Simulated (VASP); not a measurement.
# Co (Fm-3m) in VASP: notebook

Runs on Co. Level: PBE. Tasks: single point.

All numbers are computed with VASP 6.6.1; they aren't measurements. Logs are shortened: lines on timing, memory, paths and dates and some standing lists are left out, and cuts for length are marked.

## (1) The cell of the first run

The structure is cubic, space group Fm-3m (No. 225). Conventional cell: a = 3.411 Å, b = 3.411 Å, c = 3.411 Å, α = 90.00°, β = 90.00°, γ = 90.00°. Co (site symmetry m-3m) has 12 Co at 2.41 Å within 3.2 Å.

This isn't the form of Co at room conditions, which is hcp.

## (2) Single point, PBE (9.92 Å³/atom)

The input, INCAR:

```
SYSTEM = Co
PREC = Accurate ; ENCUT = 600
EDIFF = 1E-6 ; ISMEAR = -1
SIGMA = 0.1 ; LREAL = .FALSE.
LASPH = .TRUE. ; NELM = 120
ALGO = Normal ; ISIF = 2
LWAVE = .FALSE. ; LCHARG = .TRUE.
GGA = PE ; LELF = .TRUE.
LVHAR = .TRUE. ; NBANDS = 10
GGA_COMPAT = .FALSE.
```

The input, KPOINTS:

```
regular mesh
0
G
  18 18 18
  0 0 0
```

The input, POSCAR:

```
Co
1.0
    0.0000000000      1.7055420891      1.7055420891
    1.7055420891      0.0000000000      1.7055420891
    1.7055420891      1.7055420891      0.0000000000
Co
1
Direct
    0.0000000000      0.0000000000      0.0000000000
```

Potentials or basis: VASP PAW PBE potentials, release 64 (Co).

Command:

```sh
$ cat potpaw_PBE.64/Co/POTCAR > POTCAR
$ mpirun -np 1 vasp_std > vasp.out
```

OUTCAR:

```text
SYSTEM = Co
   PREC = Accurate
   ENCUT = 600
   EDIFF = 1E-6
   ISMEAR = -1
   LREAL = .FALSE.
   LASPH = .TRUE.
   NELM = 120
   ISIF = 2
   GGA = PE

 ion  position               nearest neighbor table
   1  0.000  0.000  0.000-

  LATTYP: Found a face centered cubic cell.
 ALAT       =     3.4110841782

  Lattice vectors:

 A1 = (   0.0000000000,   1.7055420891,   1.7055420891)
 A2 = (   1.7055420891,   0.0000000000,   1.7055420891)
 A3 = (   1.7055420891,   1.7055420891,   0.0000000000)

Analysis of symmetry for initial positions (statically):
=====================================================================
 Subroutine PRICEL returns:
 Original cell was already a primitive cell.

 Routine SETGRP: Setting up the symmetry group for a
 face centered cubic supercell.

 Subroutine GETGRP returns: Found 48 space group operations
 (whereof 48 operations were pure point group operations)
 out of a pool of 48 trial point group operations.

The static configuration has the point symmetry O_h .

Analysis of symmetry for dynamics (positions and initial velocities):
=====================================================================
 Subroutine PRICEL returns:
 Original cell was already a primitive cell.

 Routine SETGRP: Setting up the symmetry group for a
 face centered cubic supercell.

 Subroutine GETGRP returns: Found 48 space group operations
 (whereof 48 operations were pure point group operations)
 out of a pool of 48 trial point group operations.

The dynamic configuration has the point symmetry O_h .

 Subroutine INISYM returns: Found 48 space group operations
 (whereof 48 operations are pure point group operations),
 and found     1 'primitive' translations

----------------------------------------------------------------------------------------

                                     Primitive cell

  volume of cell :       9.9224

  direct lattice vectors                    reciprocal lattice vectors
     0.000000000  1.705542089  1.705542089    -0.293161924  0.293161924  0.293161924
     1.705542089  0.000000000  1.705542089     0.293161924 -0.293161924  0.293161924
     1.705542089  1.705542089  0.000000000     0.293161924  0.293161924 -0.293161924

  length of vectors
     2.412000754  2.412000754  2.412000754     0.507771347  0.507771347  0.507771347

  position of ions in fractional coordinates (direct lattice)
     0.000000000  0.000000000  0.000000000

  ion indices of the primitive-cell ions
   primitive index   ion index
                 1           1

----------------------------------------------------------------------------------------

 KPOINTS: regular mesh

Automatic generation of k-mesh.
 Grid dimensions read from file:
 generate k-points for:   18   18   18

 Generating k-lattice:

  Cartesian coordinates                     Fractional coordinates (reciprocal lattice)
    -0.016286774  0.016286774  0.016286774     0.055555556  0.000000000  0.000000000
     0.016286774 -0.016286774  0.016286774     0.000000000  0.055555556  0.000000000
     0.016286774  0.016286774 -0.016286774     0.000000000  0.000000000  0.055555556

  Length of vectors
     0.028209519  0.028209519  0.028209519

  Shift w.r.t. Gamma in fractional coordinates (k-lattice)
     0.000000000  0.000000000  0.000000000

 Subroutine IBZKPT returns following result:
 ===========================================

 Found    195 irreducible k-points:

 Following reciprocal coordinates:
            Coordinates               Weight
  0.000000  0.000000  0.000000      1.000000
  0.055556  0.000000  0.000000      8.000000
  0.111111  0.000000  0.000000      8.000000
  0.166667  0.000000  0.000000      8.000000
  0.222222  0.000000  0.000000      8.000000
  0.277778  0.000000  0.000000      8.000000
[... 16 lines left out ...]
 -0.277778  0.055556  0.000000     24.000000
 -0.222222  0.055556  0.000000     24.000000
 [... further k-points ...]
   k-points           NKPTS =    195   k-points in BZ     NKDIM =    195   number of bands    NBANDS=     10
   number of dos      NEDOS =    301   number of ions     NIONS =      1
   total plane-waves  NPLWV =   8000
   dimension x,y,z NGX =    20 NGY =   20 NGZ =   20
   dimension x,y,z NGXF=    40 NGYF=   40 NGZF=   40
   ions per type =               1
   NGX,Y,Z   is equivalent  to a cutoff of  13.78, 13.78, 13.78 a.u.
   NGXF,Y,Z  is equivalent  to a cutoff of  27.57, 27.57, 27.57 a.u.
 SYSTEM =  Co
   PREC   = accura    normal or accurate (medium, high low for compatibility)
   ISTART =      0    job   : 0-new  1-cont  2-samecut
   ICHARG =      2    charge: 1-file 2-atom 10-const
   ISPIN  =      1    spin polarized calculation?
   LNONCOLLINEAR =      F non collinear calculations
   LSORBIT =      F    spin-orbit coupling
   LASPH  =      T    aspherical Exc in radial PAW
   ENCUT  =  600.0 eV  44.10 Ry    6.64 a.u.   4.82  4.82  4.82*2*pi/ulx,y,z
   NELM   =    120;   NELMIN=  2; NELMDL= -5     # of ELM steps
   EDIFF  = 0.1E-05   stopping-criterion for ELM
   LREAL  =      F    real-space projection
   EDIFFG = 0.1E-04   stopping-criterion for IOM
   NSW    =      0    number of steps for IOM
   IBRION =     -1    ionic relax: 0-MD 1-quasi-New 2-CG
   NFREE  =      0    steps in history (QN), initial steepest desc. (CG)
   ISIF   =      2    stress and relaxation
   ISYM   =      2    0-nonsym 1-usesym 2-fastsym
   POTIM  = 0.5000    time-step for ionic-motion
   TEBEG  =    0.0;   TEEND  =   0.0 temperature during run
   PSTRESS=    0.0 pullay stress
   NELECT =       9.0000    total number of electrons
   NUPDOWN=      -1.0000    fix difference up-down
   EMIN   =  10.00;   EMAX   =-10.00  energy-range for DOS
   EFERMI =   0.00;   METHOD = LEGACY
   ISMEAR =    -1;   SIGMA  =   0.10  broadening in eV -4-tet -1-fermi 0-gaus
   EFERMI_NEDOS =   21; number of points for ismear=-14 and -15
   IALGO  =     38    algorithm
   IMIX   =      4    mixing-type and parameters
     AMIX     =   0.40;   BMIX     =  1.00
     AMIX_MAG =   1.60;   BMIX_MAG =  1.00
  volume/ion in A,a.u.               =       9.92        66.96
  Fermi-wavevector in a.u.,A,eV,Ry     =   1.584710  2.994668 34.168405  2.511307
  Thomas-Fermi vector in A             =   2.684286
   LORBIT       =      0    0 simple, 1 ext, 2 COOP (PROOUT), +10 PAW based schemes
   GGA     = PE    functional components
   LHFCALC =     F    Hartree Fock is set to
   AEXX    =    0.0000 exact exchange contribution
   IVDW    =     0    specifies the selected vdW correction
   LEPSILON=     F    determine dielectric tensor
   LRPA    =     F    only Hartree local field effects (RPA)
 non-spin polarized calculation
  energy-cutoff  :      600.00
  volume of cell :        9.92
 maximum number of plane-waves:       342
   NGX =  9   NGY =  9   NGZ =  9

 number of electron       9.0000003 magnetization

 Free energy of the ion-electron system (eV)
  ---------------------------------------------------
  ext. energy  EPLUGINS =         0.00000000
  ---------------------------------------------------
  free energy    TOTEN  =        -6.86599742 eV

  energy without entropy =       -6.79486494  energy(sigma->0) =       -6.83043118

 E-fermi :  11.4856     XC(G=0): -13.9575

 val. band max:       11.4753391249   @ k =  -0.4444   0.4444   0.1111
 cond. band min:      11.4884408907   @ k =  -0.3333   0.2778   0.0556
 fundamental gap:      0.0131017658
 Fermi energy:        11.4855886014

 k-point     1 :       0.0000    0.0000    0.0000
  band No.  band energies     occupation
      1       2.1327      2.00000
      2       9.4621      2.00000
      3       9.4621      2.00000
      4       9.4621      2.00000
      5      10.8905      1.99481
      6      10.8905      1.99481
      7      35.3079      0.00000
      8      40.5807      0.00000
      9      40.5807      0.00000
     10      40.5807      0.00000

 k-point     2 :       0.0556    0.0000    0.0000
  band No.  band energies     occupation
      1       2.2647      2.00000
      2       9.4174      2.00000
      3       9.4976      2.00000
      4       9.4976      2.00000
      5      10.8738      1.99560
      6      10.8738      1.99560
      7      35.1299      0.00000
      8      39.0063      0.00000
      9      40.4099      0.00000
     10      40.4099      0.00000

 k-point     3 :       0.1111    0.0000    0.0000
  band No.  band energies     occupation
      1       2.6535      2.00000
      2       9.2960      2.00000
      3       9.5898      2.00000
      4       9.5898      2.00000
      5      10.8382      1.99692
      6      10.8382      1.99692
      7      34.0596      0.00000
      8      37.1855      0.00000
      9      40.0289      0.00000
     10      40.0289      0.00000

 k-point     4 :       0.1667    0.0000    0.0000
  band No.  band energies     occupation
      1       3.2744      2.00000
      2       9.1365      2.00000
      3       9.6917      2.00000
      4       9.6917      2.00000
      5      10.8305      1.99715
      6      10.8305      1.99715
      7      31.6894      0.00000
      8      36.4663      0.00000
      9      39.6146      0.00000
     10      39.6146      0.00000

 k-point     5 :       0.2222    0.0000    0.0000
  band No.  band energies     occupation
      1       4.0756      2.00000
      2       9.0048      2.00000
      3       9.7327      2.00000
      4       9.7327      2.00000
      5      10.9180      1.99317
      6      10.9180      1.99317
      7      28.9455      0.00000
      8      35.9756      0.00000
      9      39.2462      0.00000
     10      39.2462      0.00000

 k-point     6 :       0.2778    0.0000    0.0000
  band No.  band energies     occupation
      1       4.9516      2.00000
      2       9.0094      2.00000
      3       9.6841      2.00000
      4       9.6841      2.00000
      5      11.1198      1.94973
      6      11.1198      1.94973
      7      26.2339      0.00000
      8      35.4035      0.00000
      9      38.9445      0.00000
     10      38.9445      0.00000
[... 183 lines left out ...]
 k-point    21 :      -0.3889    0.0556    0.0000
  band No.  band energies     occupation
      1       6.3471      2.00000
      2       9.3985      2.00000
      3       9.5045      2.00000
      4      10.0586      2.00000
      5      11.5838      0.54500
      6      12.1288      0.00321
      7      20.8360      0.00000
      8      33.6267      0.00000
      9      36.9853      0.00000
     10      38.9361      0.00000

 k-point    22 :      -0.3333    0.0556    0.0000
  band No.  band energies     occupation
      1       5.9968      2.00000
      2       9.3713      2.00000
      3       9.5093      2.00000
      4       9.5958      2.00000
      5      11.3141      1.69507
      6      11.7876      0.09306
      7      22.9626      0.00000
      8      33.9001      0.00000
      9      37.2418      0.00000
     10      40.1119      0.00000

 k-point    23 :      -0.2778    0.0556    0.0000
  band No.  band energies     occupation
      1       5.3276      2.00000
      2       8.9855      2.00000
      3       9.6241      2.00000
      4       9.7048      2.00000
      5      11.0206      1.98106
      6      11.4746      1.05513
      7      25.4368      0.00000
      8      34.2705      0.00000
      9      37.7392      0.00000
     10      40.9076      0.00000

 k-point    24 :      -0.2222    0.0556    0.0000
  band No.  band energies     occupation
      1       4.4696      2.00000
      2       8.9219      2.00000
      3       9.7138      2.00000
      4       9.7838      2.00000
      5      10.7783      1.99831
      6      11.2034      1.88773
      7      28.1098      0.00000
      8      34.7025      0.00000
      9      38.3445      0.00000
     10      41.0758      0.00000

 [... further k-points ...]

------------------------ aborting loop because EDIFF is reached ----------------------------------------

  FORCE on cell =-STRESS in cart. coord.  units (eV):
  Direction    XX          YY          ZZ          XY          YZ          ZX
  --------------------------------------------------------------------------------------
  -------------------------------------------------------------------------------------
  Total        0.6289395      0.6289395      0.6289395     -0.0000000     -0.0000000     -0.0000000
  in kB      101.5551888    101.5551888    101.5551888     -0.0000000     -0.0000000     -0.0000000
  external PRESSURE =     101.5551888 kB  Pullay stress =       0.0000000 kB

 VOLUME and BASIS-vectors are now :
 -----------------------------------------------------------------------------
  energy-cutoff  :      600.00
  volume of cell :        9.92
      direct lattice vectors                 reciprocal lattice vectors
     0.000000000  1.705542089  1.705542089    -0.293161924  0.293161924  0.293161924
     1.705542089  0.000000000  1.705542089     0.293161924 -0.293161924  0.293161924
     1.705542089  1.705542089  0.000000000     0.293161924  0.293161924 -0.293161924

 POSITION                                       TOTAL-FORCE (eV/Angst)
 -----------------------------------------------------------------------------------
      0.00000      0.00000      0.00000         0.000000     -0.000000     -0.000000
 -----------------------------------------------------------------------------------
    total drift:                                0.000000      0.000000      0.000000

  FREE ENERGIE OF THE ION-ELECTRON SYSTEM (eV)
  ---------------------------------------------------
  free  energy   TOTEN  =        -6.8659974207 eV

  energy  without entropy=       -6.7948649365  energy(sigma->0) =       -6.83043118
```

Wall time 28 s (1 thread of Intel Xeon 8259CL, shared host); peak memory 0.14 GiB.

Results:

```yaml
Free_energy: -6.8660 eV
Pressure: 10.2 GPa
Band_gap_on_the_k_mesh: zero (an odd number of electrons rules out a gap without spin polarisation)
```

Caveat: the cell stands under pressure; the run has no spin polarisation.

(Part 1 of 2 ends here.)
